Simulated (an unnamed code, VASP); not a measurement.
**One calculation of Na2HgH4, two programs**

The input INCAR:

```
PREC = Accurate
ENCUT = 600
EDIFF = 1E-7
ISMEAR = 0
SIGMA = 0.1
LREAL = False
LASPH = True
NELM = 100
ALGO = Normal
ISIF = 3
LWAVE = False
LCHARG = False
GGA = PE
IBRION = 2
NSW = 100
EDIFFG = -0.01
```

KPOINTS

```
regular mesh
0
Gamma
  10 10 10
```

Contents of POSCAR:

```
Na2HgH4
1.0
    0.0000000000      3.5848915374      3.5848915374
    3.5848915374      0.0000000000      3.5848915374
    3.5848915374      3.5848915374      0.0000000000
Na Hg H
2 1 4
Direct
    0.2500000000      0.2500000000      0.2500000000
    0.5000000000      0.5000000000      0.5000000000
    0.7500000000      0.7500000000      0.7500000000
    0.0738621776      0.7784134672      0.0738621776
    0.0738621776      0.0738621776      0.0738621776
    0.7784134672      0.0738621776      0.0738621776
    0.0738621776      0.0738621776      0.7784134672
```

Input for the unnamed code:

```yaml
crystal:
  lattice:
    - [0.0, 3.5848915374, 3.5848915374]
    - [3.5848915374, 0.0, 3.5848915374]
    - [3.5848915374, 3.5848915374, 0.0]
  atoms:
    - { symbol: Na, position: [0.25, 0.25, 0.25] }
    - { symbol: Na, position: [0.5, 0.5, 0.5] }
    - { symbol: Hg, position: [0.75, 0.75, 0.75] }
    - { symbol: H, position: [0.0738621776, 0.7784134672, 0.0738621776] }
    - { symbol: H, position: [0.0738621776, 0.0738621776, 0.0738621776] }
    - { symbol: H, position: [0.7784134672, 0.0738621776, 0.0738621776] }
    - { symbol: H, position: [0.0738621776, 0.0738621776, 0.7784134672] }
basis:
  ecutwfc: 420
kpoints:
  mp_grid: { grid: [10, 10, 10] }
hamiltonian:
  xc: pbe
scf:
  occupations: { method: gaussian, width: 0.1 }
output:
  forces: true
  stress: true
  eigenvalues: true
relax:
  adjacent_minimum: "off"
  f_tol: 0.01
  max_steps: 80
  cell: { stress_tol: 0.05 }
```

Alike in both runs: task relaxation of cell and atoms; functional PBE; k mesh 10 × 10 × 10; occupations gaussian, width 0.1 eV; no spin polarisation.

|  | VASP | unnamed code |
| --- | --- | --- |
| version | VASP 6.6.1 | unnamed code |
| potentials or method | VASP PAW PBE potentials, release 64 (Na_pv, Hg, H) | scalar-relativistic, plane waves, PAW |
| plane-wave cutoff (eV) | 600 | 420 |
| valence electrons in the cell | 30 | 42 |

```csv
,VASP,unnamed code,unnamed code less VASP
"gap on the k mesh at the Fermi level, each at its own relaxed structure (eV)",none,none,-
relaxed volume (Å³/atom),13.07,13.02,-0.056
relaxed length of the cell vector where the two differ most in proportion (Å),5.058,5.051,-0.0072
```

A gap of «none» marks a metal or a gap that the smearing closes. VASP's potentials hold 30 valence electrons a cell and the unnamed code's 42, so a difference there can come from the potentials and not from the codes.

Neither program's run includes spin-orbit coupling.

How long it took:

- unnamed code: 44 s of wall time on 1 thread of an Arm Neoverse V1, started by `dft run input.yaml --threads 1 --pin off --max-ram 2048MiB --backend cpu --events-out ev --progress --plain --runs-dir out`.

Each run was timed once on a shared host, so it is rough. The unnamed code's time covers its whole relaxation, of 4 steps. The unnamed code was a development build. These times show the scale of the cost.
